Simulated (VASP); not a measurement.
A run of VASP 6.6.1 is set up as follows.

The input INCAR:

```
ALGO = Normal
EDIFF = 1E-6
ENCUT = 500
GGA = PE
GGA_COMPAT = False
ISIF = 2
ISMEAR = -1
LASPH = True
LCHARG = False
LREAL = False
LWAVE = False
NBANDS = 16
NELM = 120
PREC = Accurate
SIGMA = 0.05
```

KPOINTS

```
k-points
0
Gamma
  8 8 8
```

Contents of POSCAR:

```
TiTe
1.0
    0.0000000000      3.0500668100      3.0500668100
    3.0500668100      0.0000000000      3.0500668100
    3.0500668100      3.0500668100      0.0000000000
Ti Te
1 1
Direct
    0.5039750000      0.4928470000      0.4999650000
    0.0039930000      0.0060880000      0.0002550000
```

Potentials or basis: VASP PAW PBE potentials, release 64 (Ti_sv, Te).

Command:

```sh
$ cat potpaw_PBE.64/Ti_sv/POTCAR potpaw_PBE.64/Te/POTCAR > POTCAR
$ mpirun -np 1 vasp_std > vasp.out
```

Task: Predict the band gap on the k mesh.

Result: Zero (band 9 reaches 6.96 eV, above the bottom of band 10 at 6.25 eV).

Task: Predict the pressure.

Result: -10.6 GPa.

Task: What does it give for the largest force?

Result: 0.009 eV/Å.

Forces in eV/Å, atoms in the order of the input:
```
Ti  -0.007  0.000 -0.007
Te   0.007  0.000  0.007
```

Caveat: the cell differs from its parent crystal (atoms moved at random); spin-orbit coupling is left out, which moves the levels of the heavy elements.

The PBE single point behind this (2 atoms in its input) took 3.2 min on one MPI rank of Intel Xeon 6975P-C. The host was shared with other jobs.
